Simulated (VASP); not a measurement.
# Mg9O8 (a cell with a defect) in VASP: single point with PBE

Aim: the single point of Mg9O8 (a cell with a defect) with PBE.

Program: VASP 6.6.1. These are calculated values, not measurements. Logs are shortened: lines on timing, memory, paths and dates and some standing lists are left out, and cuts for length are marked.

## 1. The cell of the first run

The cell holds a defect, 17 atoms: a = 5.978 Å, b = 5.978 Å, c = 5.978 Å, α = 60.00°, β = 60.00°, γ = 60.00°.

## 2. Single point, PBE

INCAR reads:

```
SYSTEM = Mg9O8
PREC     = Accurate       ! precision mode
ENCUT    = 520            ! plane-wave cutoff, eV
EDIFF    = 1E-6           ! SCF threshold, eV
ISMEAR   = 0              ! smearing method
SIGMA    = 0.02           ! smearing width, eV
LREAL    = .False.        ! projectors in reciprocal space
LASPH    = .True.         ! aspherical terms in the spheres
NELM     = 120            ! most SCF steps
ALGO     = Normal         ! electronic algorithm
ISIF     = 2              ! what is computed and relaxed
LWAVE    = .False.        ! write WAVECAR
LCHARG   = .False.        ! write CHGCAR
GGA      = PE             ! functional
NBANDS   = 47             ! bands
GGA_COMPAT= .False.
```

KPOINTS reads:

```
regular mesh
0
Gamma
  2 2 2
  0 0 0
```

POSCAR reads:

```
Mg9O8
1.0
    0.0000000000      4.2270000000      4.2270000000
    4.2270000000      0.0000000000      4.2270000000
    4.2270000000      4.2270000000      0.0000000000
Mg O
9 8
Direct
    0.0190389165     -0.0021671398     -0.0106831086
   -0.0010024840     -0.0117623610      0.4993168914
    0.0543424414      0.4404155429     -0.0199066714
   -0.0121100071      0.5023122782      0.4882169387
    0.5260207003      0.0983313225      0.0263414952
    0.4889913650     -0.0021735273      0.5193658623
    0.4628775727      0.5234879347     -0.0367945351
    0.4797623610      0.4404072628      0.5546793234
    0.5941259759      0.6983045895      1.0944467708
    0.2248994559      0.2621102437      0.2728017507
    0.2168611308      0.2569569435      0.7171923350
    0.2271502247      0.7229127040      0.2608097942
    0.2366458481      0.7494783534      0.7369661699
    0.7355607996      0.2778030518      0.2358872723
    0.7724703099      0.2621227821      0.7252209605
    0.7511057488      0.7660922640      0.2514109297
    0.7604905370      0.7229218122      0.7274649870
```

Potentials or basis: VASP PAW PBE potentials, release 64 (Mg, O).

Command:

```console
> cat potpaw_PBE.64/Mg/POTCAR potpaw_PBE.64/O/POTCAR > POTCAR
> mpirun -np 1 vasp_std > vasp.out
```

OUTCAR:

```text
SYSTEM = Mg9O8
   PREC = Accurate
   ENCUT = 520
   EDIFF = 1E-6
   ISMEAR = 0
   LREAL = .False.
   LASPH = .True.
   NELM = 120
   ISIF = 2
   GGA = PE

 ion  position               nearest neighbor table
   1  0.019  0.998  0.989-  11 1.96  12 2.05  16 2.12  13 2.13  15 2.16  14 2.23   5 2.61   3 2.73
                             7 2.76   6 2.81   2 2.96   4 2.98   4 3.01   2 3.02   6 3.17   9 3.21
   2  0.999  0.988  0.499-  13 2.01  10 2.12  15 2.12  17 2.14  12 2.14  14 2.23   3 2.92   8 2.92
                             1 2.96   6 2.96   4 2.97   4 3.01   6 3.02   1 3.02   8 3.09   3 3.09
   3  0.054  0.440  0.980-  11 1.94  10 2.02  14 2.09  13 2.11   9 2.31  17 2.31  16 2.53   8 2.54
                             5 2.58   7 2.67   1 2.73   2 2.92   4 2.98   4 3.05   2 3.09   1 3.26
   4  0.988  0.502  0.488-  15 1.93  10 1.93  11 1.94  17 1.94  12 1.94  16 2.01   2 2.97   6 2.98
                             1 2.98   8 2.98   3 2.98   7 3.00   7 3.00   2 3.01   1 3.01   6 3.01
   5  0.526  0.098  0.026-  15 1.84  10 1.84  16 2.01   9 2.07   7 2.23   8 2.58   3 2.58   1 2.61
                             6 2.61  11 2.76   2 3.11   2 3.11   1 3.50   6 3.50   3 3.65   8 3.65
   6  0.489  0.998  0.519-  11 1.96  17 2.05  16 2.12  13 2.13  10 2.16  14 2.23   5 2.61   8 2.73
                             7 2.76   1 2.81   2 2.96   4 2.98   4 3.01   2 3.02   1 3.17   9 3.21
   7  0.463  0.523  0.963-  13 1.91  12 2.12  17 2.12   9 2.14  15 2.14  10 2.14   5 2.23  14 2.31
                             8 2.67   3 2.67   6 2.76   1 2.76   4 3.00   4 3.00   1 3.25   6 3.25
   8  0.480  0.440  0.555-  11 1.94  15 2.02  14 2.09  13 2.11   9 2.31  12 2.31  16 2.53   3 2.54
                             5 2.58   7 2.67   6 2.73   2 2.92   4 2.98   4 3.05   2 3.09   6 3.26
   9  0.594  0.698  0.094-  12 1.86  17 1.86  16 1.89  14 2.05   5 2.07   7 2.14   3 2.31   8 2.31
                             6 3.21   1 3.21   2 3.31   2 3.31   6 3.45   1 3.45   4 3.53   4 3.61
  10  0.225  0.262  0.273-   5 1.84   4 1.93   3 2.02   2 2.12   7 2.14   6 2.16
  11  0.217  0.257  0.717-   8 1.94   3 1.94   4 1.94   1 1.96   6 1.96   5 2.76
  12  0.227  0.723  0.261-   9 1.86   4 1.94   1 2.05   7 2.12   2 2.14   8 2.31
  13  0.237  0.749  0.737-   7 1.91   2 2.01   8 2.11   3 2.11   6 2.13   1 2.13
  14  0.736  0.278  0.236-   9 2.05   3 2.09   8 2.09   1 2.23   6 2.23   2 2.23   7 2.31
  15  0.772  0.262  0.725-   5 1.84   4 1.93   8 2.02   2 2.12   7 2.14   1 2.16
  16  0.751  0.766  0.251-   9 1.89   5 2.01   4 2.01   1 2.12   6 2.12   3 2.53   8 2.53
  17  0.760  0.723  0.727-   9 1.86   4 1.94   6 2.05   7 2.12   2 2.14   3 2.31

  LATTYP: Found a face centered cubic cell.
 ALAT       =     8.4540000000

  Lattice vectors:

 A1 = (   0.0000000000,   4.2270000000,   4.2270000000)
 A2 = (   4.2270000000,   0.0000000000,   4.2270000000)
 A3 = (   4.2270000000,   4.2270000000,   0.0000000000)

Analysis of symmetry for initial positions (statically):
=====================================================================
 Subroutine PRICEL returns:
 Original cell was already a primitive cell.

 Routine SETGRP: Setting up the symmetry group for a
 face centered cubic supercell.

 Subroutine GETGRP returns: Found  1 space group operations
[... 150 lines left out ...]
     AMIX_MAG =   1.60;   BMIX_MAG =  1.00
  volume/ion in A,a.u.               =       8.89        59.96
  Fermi-wavevector in a.u.,A,eV,Ry     =   1.242264  2.347539 20.996780  1.543220
  Thomas-Fermi vector in A             =   2.376626
   LORBIT       =      0    0 simple, 1 ext, 2 COOP (PROOUT), +10 PAW based schemes
   GGA     = PE    functional components
   LHFCALC =     F    Hartree Fock is set to
   AEXX    =    0.0000 exact exchange contribution
   IVDW    =     0    specifies the selected vdW correction
   LEPSILON=     F    determine dielectric tensor
   LRPA    =     F    only Hartree local field effects (RPA)
 non-spin polarized calculation
 Gauss-broadening in eV      SIGMA  =   0.02
  energy-cutoff  :      520.00
  volume of cell :      151.05
 maximum number of plane-waves:      4092
 NGX is ok and might be reduce to    48

 number of electron      66.0000001 magnetization

 Free energy of the ion-electron system (eV)
  ---------------------------------------------------
  ext. energy  EPLUGINS =         0.00000000
  ---------------------------------------------------
  free energy    TOTEN  =       -82.03506187 eV

  energy without entropy =      -82.03505993  energy(sigma->0) =      -82.03506090

 E-fermi :   9.7168     XC(G=0): -11.3645

 val. band max:        9.6628269042   @ k =   0.5000   0.0000   0.5000
 cond. band min:       9.7707562656   @ k =   0.0000   0.5000   0.0000
 fundamental gap:      0.1079293614
 Fermi energy:         9.7167915851

 k-point     1 :       0.0000    0.0000    0.0000
  band No.  band energies     occupation
      1     -13.8392      2.00000
      2     -12.8090      2.00000
      3     -12.6002      2.00000
      4     -12.4354      2.00000
      5     -12.4068      2.00000
      6     -12.3609      2.00000
[... 373 lines left out ...]
     44      14.7171      0.00000
     45      14.8330      0.00000
 [bands above 45 left out]

------------------------ aborting loop because EDIFF is reached ----------------------------------------

  FORCE on cell =-STRESS in cart. coord.  units (eV):
  Direction    XX          YY          ZZ          XY          YZ          ZX
  --------------------------------------------------------------------------------------
  -------------------------------------------------------------------------------------
  Total       41.7563388     35.7494013     41.7584470      1.7807904      1.7819456      5.2662794
  in kB      442.9005875    379.1862812    442.9229488     18.8884640     18.9007175     55.8583034
  external PRESSURE =     421.6699392 kB  Pullay stress =       0.0000000 kB

 VOLUME and BASIS-vectors are now :
 -----------------------------------------------------------------------------
  energy-cutoff  :      520.00
  volume of cell :      151.05
      direct lattice vectors                 reciprocal lattice vectors
     0.000000000  4.227000000  4.227000000    -0.118287201  0.118287201  0.118287201
     4.227000000  0.000000000  4.227000000     0.118287201 -0.118287201  0.118287201
     4.227000000  4.227000000  0.000000000     0.118287201  0.118287201 -0.118287201

 POSITION                                       TOTAL-FORCE (eV/Angst)
 -----------------------------------------------------------------------------------
      8.39968      4.26232      4.29832        -0.008811     -0.022743     -0.005963
      6.28789      6.33338      8.40004         0.004719      0.008640      0.004660
      6.00449      4.37256      2.09134        -0.041648      0.015447      0.028107
      4.18697      6.23950      6.29908         0.003120     -0.001711      0.003611
      0.52699      2.33484      2.63914        -0.105706     -0.087239     -0.105917
      6.41317      4.26233      6.28478        -0.005790     -0.022959     -0.008567
[... 9 lines left out ...]
      4.30099      4.23764      6.41320         0.063356      0.022682      0.063220
      6.13079      6.28959      6.27038        -0.003912     -0.010220      0.013785
 -----------------------------------------------------------------------------------
    total drift:                                0.000016      0.000493      0.000001

  FREE ENERGIE OF THE ION-ELECTRON SYSTEM (eV)
  ---------------------------------------------------
  free  energy   TOTEN  =       -82.0350618700 eV

  energy  without entropy=      -82.0350599268  energy(sigma->0) =      -82.03506090
```

OSZICAR:

```text
N       E                     dE             d eps       ncg     rms          rms(c)
DAV:   1     0.357155026222E+03    0.35716E+03   -0.33172E+04   760   0.130E+03
DAV:   2    -0.714658537041E+02   -0.42862E+03   -0.41644E+03   944   0.280E+02
DAV:   3    -0.966630811997E+02   -0.25197E+02   -0.25071E+02   920   0.696E+01
DAV:   4    -0.968637166207E+02   -0.20064E+00   -0.20042E+00   912   0.677E+00
DAV:   5    -0.968649517950E+02   -0.12352E-02   -0.12350E-02   878   0.539E-01    0.218E+01
DAV:   6    -0.824038095399E+02    0.14461E+02   -0.54839E+01   886   0.342E+01    0.630E+00
DAV:   7    -0.821969942138E+02    0.20682E+00   -0.17312E+00   865   0.605E+00    0.398E+00
DAV:   8    -0.820425110863E+02    0.15448E+00   -0.29025E-01   906   0.318E+00    0.728E-01
DAV:   9    -0.820344139090E+02    0.80972E-02   -0.29817E-02   928   0.106E+00    0.236E-01
DAV:  10    -0.820350405255E+02   -0.62662E-03   -0.10920E-02   858   0.485E-01    0.149E-01
DAV:  11    -0.820350354802E+02    0.50453E-05   -0.17394E-03   928   0.254E-01    0.471E-02
DAV:  12    -0.820350573920E+02   -0.21912E-04   -0.22904E-04   873   0.929E-02    0.165E-02
DAV:  13    -0.820350618206E+02   -0.44286E-05   -0.49041E-05   896   0.345E-02    0.851E-03
DAV:  14    -0.820350618700E+02   -0.49418E-07   -0.35131E-06   856   0.128E-02
   1 F= -.82035062E+02 E0= -.82035061E+02  d E =-.194325E-05
```

stdout:

```text
POSCAR found type information on POSCAR MgO
 POSCAR found :  2 types and      17 ions
 scaLAPACK will be used
 -----------------------------------------------------------------------------
|                                                                             |
|                                                                             |
|     You have a (more or less) 'large supercell' and for larger cells it     |
|     might be more efficient to use real-space projection operators.         |
|     Therefore, try LREAL= Auto in the INCAR file.                           |
|     Mind: For very accurate calculation, you might also keep the            |
|     reciprocal projection scheme (i.e. LREAL=.FALSE.).                      |
|                                                                             |
 -----------------------------------------------------------------------------

 LDA part: xc-table for (Slater+PW92), standard interpolation
 POSCAR, INCAR and KPOINTS ok, starting setup
 FFT: planning ... GRIDC
 FFT: planning ... GRID_SOFT
 FFT: planning ... GRID
 WAVECAR not read
 entering main loop
```

Run time: 2.4 min. Hardware: 1 thread of Intel Xeon (Emerald Rapids), shared host; peak memory 0.33 GiB.

Results:

| Item | Value |
| --- | --- |
| Free energy | -82.0351 eV |
| Pressure | 42.2 GPa |
| Largest force | 0.173 eV/Å |
| Band gap on the k mesh | 0.11 eV |

Forces in eV/Å, atoms in the order of the input:
```
Mg  -0.009 -0.023 -0.006
Mg   0.005  0.009  0.005
Mg  -0.042  0.015  0.028
Mg   0.003 -0.002  0.004
Mg  -0.106 -0.087 -0.106
Mg  -0.006 -0.023 -0.009
Mg   0.014 -0.003  0.014
Mg   0.028  0.015 -0.041
Mg  -0.014  0.077 -0.014
O    0.022 -0.003  0.003
O   -0.013  0.017 -0.013
O    0.014 -0.010 -0.004
O   -0.004 -0.011 -0.004
O    0.044  0.017  0.044
O    0.003 -0.002  0.022
O    0.063  0.023  0.063
O   -0.004 -0.010  0.014
```

Levels at points of the mesh, in eV from the valence-band top:
| k point | band 30 | band 31 | band 32 | band 33 | band 34 | band 35 | band 36 | band 37 |
| --- | --- | --- | --- | --- | --- | --- | --- | --- |
| (0.00, 0.00, 0.00) | -6.18 | -6.04 | -5.79 | -2.19 | 0.30 | 0.68 | 1.13 | 1.23 |
| (0.50, 0.00, 0.00) | -6.42 | -6.15 | -6.01 | -0.47 | 0.24 | 1.32 | 1.76 | 2.45 |
| (0.00, 0.50, 0.00) | -6.64 | -6.36 | -5.97 | -0.43 | 0.11 | 1.56 | 1.93 | 1.99 |
| (0.00, 0.00, 0.50) | -6.42 | -6.15 | -6.01 | -0.47 | 0.24 | 1.32 | 1.76 | 2.45 |
| (0.50, 0.50, 0.50) | -6.62 | -6.28 | -5.97 | -0.31 | 0.36 | 1.56 | 1.76 | 2.34 |
| (0.50, 0.50, 0.00) | -6.69 | -6.42 | -6.04 | -0.06 | 0.91 | 1.74 | 2.06 | 2.44 |
| (0.00, 0.50, 0.50) | -6.69 | -6.42 | -6.04 | -0.06 | 0.91 | 1.74 | 2.06 | 2.44 |
| (0.50, 0.00, 0.50) | -6.55 | -6.41 | -6.38 | 0.00 | 0.90 | 1.56 | 2.25 | 2.52 |

Caveat: the k points lie up to 0.64 Å⁻¹ apart.
